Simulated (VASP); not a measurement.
# SiGe in VASP: notebook, part 2 of 2

VASP 6.6.1. Earlier steps stand in the parts before.

## (3) Single point, PBE+D3(BJ)

This run uses another cell than the first one.

Contents of INCAR:

```
SYSTEM = SiGe
  PREC = Accurate
  ENCUT = 410
  EDIFF = 1E-6
  ISMEAR = 0
  SIGMA = 0.1
  LREAL = .FALSE.
  LASPH = .TRUE.
  NELM = 120
  ALGO = Normal
  ISIF = 2
  LWAVE = .FALSE.
  LCHARG = .FALSE.
  LDIPOL = .TRUE.
  IDIPOL = 3
  DIPOL = 0.5 0.5 0.500
  GGA = PE
  IVDW = 12
  NBANDS = 16
  GGA_COMPAT = .FALSE.
  NELMDL = -8
```

Contents of KPOINTS:

```
regular mesh
0
G
  12 12 1
  0 0 0
```

Contents of POSCAR:

```
SiGe
1.0
    3.9205335830      0.0000000000      0.0000000000
   -1.9602667915      3.3952816793      0.0000000000
    0.0000000000      0.0000000000     28.0000000000
Si Ge
1 1
Direct
    0.3333333333      0.6666666667      0.5105059663
    0.6666666667      0.3333333333      0.4894940337
```

Potentials or basis: VASP PAW PBE potentials, release 64 (Si, Ge_d).

Command:

```sh
$ cat potpaw_PBE.64/Si/POTCAR potpaw_PBE.64/Ge_d/POTCAR > POTCAR
$ mpirun -np 1 vasp_std > vasp.out
```

OUTCAR:

```text
SYSTEM = SiGe
   PREC = Accurate
   ENCUT = 410
   EDIFF = 1E-6
   ISMEAR = 0
   LREAL = .FALSE.
   LASPH = .TRUE.
   NELM = 120
   ISIF = 2
   GGA = PE
   IVDW = 12
   NELMDL = -8
 IVDW          = 12

 ion  position               nearest neighbor table
   1  0.333  0.667  0.511-   2 2.34   2 2.34   2 2.34
   2  0.667  0.333  0.489-   1 2.34   1 2.34   1 2.34

  LATTYP: Found a hexagonal cell.
 ALAT       =     3.9205335830
 C/A-ratio  =     7.1418850030

  Lattice vectors:

 A1 = (   3.9205335830,   0.0000000000,   0.0000000000)
 A2 = (  -1.9602667915,   3.3952816793,   0.0000000000)
 A3 = (   0.0000000000,   0.0000000000,  28.0000000000)

Analysis of symmetry for initial positions (statically):
=====================================================================
 Subroutine PRICEL returns:
 Original cell was already a primitive cell.

 Routine SETGRP: Setting up the symmetry group for a
 hexagonal supercell.

 Subroutine GETGRP returns: Found  6 space group operations
 (whereof  6 operations were pure point group operations)
 out of a pool of 24 trial point group operations.

The static configuration has the point symmetry C_3v.

Analysis of symmetry for dynamics (positions and initial velocities):
=====================================================================
 Subroutine PRICEL returns:
 Original cell was already a primitive cell.

 Routine SETGRP: Setting up the symmetry group for a
 hexagonal supercell.

 Subroutine GETGRP returns: Found  6 space group operations
 (whereof  6 operations were pure point group operations)
 out of a pool of 24 trial point group operations.

The dynamic configuration has the point symmetry C_3v.

 Subroutine INISYM returns: Found  6 space group operations
 (whereof  6 operations are pure point group operations),
 and found     1 'primitive' translations

----------------------------------------------------------------------------------------
[... 112 lines left out ...]
   GGA     = PE    functional components
   LHFCALC =     F    Hartree Fock is set to
   AEXX    =    0.0000 exact exchange contribution
   IVDW    =    12    specifies the selected vdW correction
   LEPSILON=     F    determine dielectric tensor
   LRPA    =     F    only Hartree local field effects (RPA)
 non-spin polarized calculation
 Gauss-broadening in eV      SIGMA  =   0.10
  energy-cutoff  :      410.00
  volume of cell :      372.72
 maximum number of plane-waves:      7113
 NGX is ok and might be reduce to    28
   NGX = 13   NGY = 13   NGZ = 93

 dipolmoment           0.000000      0.000000     -0.000003 electrons x Angstroem

 number of electron      17.9999984 magnetization

 dipolmoment           0.000000      0.000000      0.007407 electrons x Angstroem

 Free energy of the ion-electron system (eV)
  ---------------------------------------------------
  ext. energy  EPLUGINS =         0.00000000
  ---------------------------------------------------
  free energy    TOTEN  =        -8.76715302 eV

  energy without entropy =       -8.76558691  energy(sigma->0) =       -8.76636997

 E-fermi :  -3.4020     XC(G=0):  -1.6135

 val. band max:       -3.4046675948   @ k =   0.3333   0.3333   0.0000
 cond. band min:      -3.3993955125   @ k =   0.3333   0.3333   0.0000
 fundamental gap:      0.0052720823
 Fermi energy:        -3.4020315538

 k-point     1 :       0.0000    0.0000    0.0000
  band No.  band energies     occupation
      1     -27.7988      2.00000
      2     -27.7670      2.00000
      3     -27.7670      2.00000
      4     -27.7226      2.00000
      5     -27.7226      2.00000
      6     -14.6990      2.00000
[... 338 lines left out ...]
      3     -27.7682      2.00000
      4     -27.7199      2.00000
      5     -27.7161      2.00000
      6     -11.9065      2.00000
[... 8 lines left out ...]
     15       3.5583      0.00000
     16       3.7557      0.00000

------------------------ aborting loop because EDIFF is reached ----------------------------------------

 vacuum level on the upper side and lower side of the slab       (xc-potential included)         0.042        -0.057

 Edisp (eV)   -0.34465

 E8    (eV) :    -0.1590

  FORCE on cell =-STRESS in cart. coord.  units (eV):
  Direction    XX          YY          ZZ          XY          YZ          ZX
  --------------------------------------------------------------------------------------
  -------------------------------------------------------------------------------------
  Total      -0.08091    -0.08091    -0.06120    -0.00000     0.00000    -0.00000
  in kB      -0.34782    -0.34782    -0.26306    -0.00000     0.00000    -0.00000
  external pressure =       -0.32 kB  Pullay stress =        0.00 kB

 VOLUME and BASIS-vectors are now :
 -----------------------------------------------------------------------------
  energy-cutoff  :      410.00
  volume of cell :      372.72
      direct lattice vectors                 reciprocal lattice vectors
     3.920533583  0.000000000  0.000000000     0.255067322  0.147263187  0.000000000
    -1.960266792  3.395281679  0.000000000     0.000000000  0.294526373  0.000000000
     0.000000000  0.000000000 28.000000000     0.000000000  0.000000000  0.035714286

 POSITION                                       TOTAL-FORCE (eV/Angst)
 -----------------------------------------------------------------------------------
     -0.00000      2.26352     14.29417         0.000000     -0.000000     -0.008010
      1.96027      1.13176     13.70583        -0.000000      0.000000      0.008010
 -----------------------------------------------------------------------------------
    total drift:                               -0.000001      0.000000     -0.000295

  FREE ENERGIE OF THE ION-ELECTRON SYSTEM (eV)
  ---------------------------------------------------
  free  energy   TOTEN  =        -9.1118015944 eV

  energy  without entropy=       -9.1102354897  energy(sigma->0) =       -9.11101854

 vacuum level on the upper side and lower side of the slab         1.171         1.070
```

OSZICAR:

```text
N       E                     dE             d eps       ncg     rms          rms(c)
DAV:   1     0.780015407430E+02    0.78002E+02   -0.73267E+03   744   0.782E+02
DAV:   2    -0.125106079947E+01   -0.79253E+02   -0.77147E+02   744   0.176E+02
DAV:   3    -0.867734710316E+01   -0.74263E+01   -0.74051E+01   832   0.675E+01
[... 17 lines left out ...]
DAV:  21    -0.876713511898E+01   -0.41207E-04   -0.29797E-06   632   0.360E-03    0.402E-04
DAV:  22    -0.876714310551E+01   -0.79865E-05   -0.11580E-07   624   0.123E-03    0.287E-04
DAV:  23    -0.876715099479E+01   -0.78893E-05   -0.35294E-07   576   0.129E-03    0.143E-04
DAV:  24    -0.876715265189E+01   -0.16571E-05   -0.16184E-08   648   0.569E-04    0.106E-04
DAV:  25    -0.876715301858E+01   -0.36669E-06   -0.50325E-09   592   0.377E-04
   1 F= -.91118016E+01 E0= -.91110185E+01  d E =-.156610E-02
```

stdout:

```text
POSCAR found type information on POSCAR SiGe
 POSCAR found :  2 types and       2 ions
 scaLAPACK will be used
 LDA part: xc-table for (Slater+PW92), standard interpolation
 POSCAR, INCAR and KPOINTS ok, starting setup
 FFT: planning ... GRIDC
 FFT: planning ... GRID_SOFT
 FFT: planning ... GRID
 WAVECAR not read
 entering main loop
```

It took 2.8 min on 1 thread of Intel Xeon 8481C, shared host; peak memory 0.42 GiB.

Results:

```
Free energy                : -9.1118 eV
Largest force              : 0.008 eV/Å
Band gap on the k mesh     : 0.01 eV
Dispersion energy per atom : -0.172 eV
```

Forces in eV/Å, atoms in the order of the input:
```
Si   0.000  0.000 -0.008
Ge   0.000  0.000  0.008
```

Caveat: semilocal functionals underestimate gaps, and a narrow one can read as zero.
